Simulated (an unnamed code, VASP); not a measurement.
**In3H: VASP beside the unnamed code**

```xyz
4
Lattice="6.0849 0.0000 0.0000 -3.0424 5.2697 0.0000 0.0000 0.0000 3.1407" Properties=species:S:1:pos:R:3 pbc="T T T"
In    3.0424    0.0000    0.0000
In   -1.5212    2.6348    0.0000
In    1.5212    2.6348    0.0000
H     0.0000    0.0000    0.0000
```

Alike in both runs: functional PBE; k mesh 12 × 12 × 14; occupations gaussian, width 0.1 eV; no spin polarisation.

The unnamed code relaxed the structure, and its values are those at the end. VASP's run is a single point on that final structure, the one shown.

```csv
,VASP,unnamed code
version,VASP 6.6.1,unnamed code
potentials or method,"VASP PAW PBE potentials, release 64 (In_d, H)","scalar-relativistic, plane waves, PAW"
plane-wave cutoff (eV),520,420
valence electrons in the cell,40,40
```

VASP gave:

* gap on the k mesh at the Fermi level (eV): none
* pressure (GPa): -0.1

Estimate the unnamed code's values.

gap on the k mesh at the Fermi level (eV): none; pressure (GPa): 0.0.

A gap of «none» marks a metal or a gap that the smearing closes. The functional is the same, so the differences come from potentials, cutoffs and numerics.

Cost of the runs:

|  | VASP | unnamed code |
| --- | --- | --- |
| wall time | not given | 140 s |
| run on | 1 core | 1 thread |
| processor | virtual AMD Turin | Arm Neoverse V1 |
| launch command | `mpirun -np 1 vasp_std > vasp.out` | `dft run input.yaml --threads 1 --pin off --max-ram 2560MiB --backend cpu --events-out ev --progress --plain --runs-dir out` |

Each time is that of a single run on a shared host, so it is rough. The unnamed code's time covers its whole relaxation, of 6 steps. The unnamed code was a development build. These times show the scale of the cost.
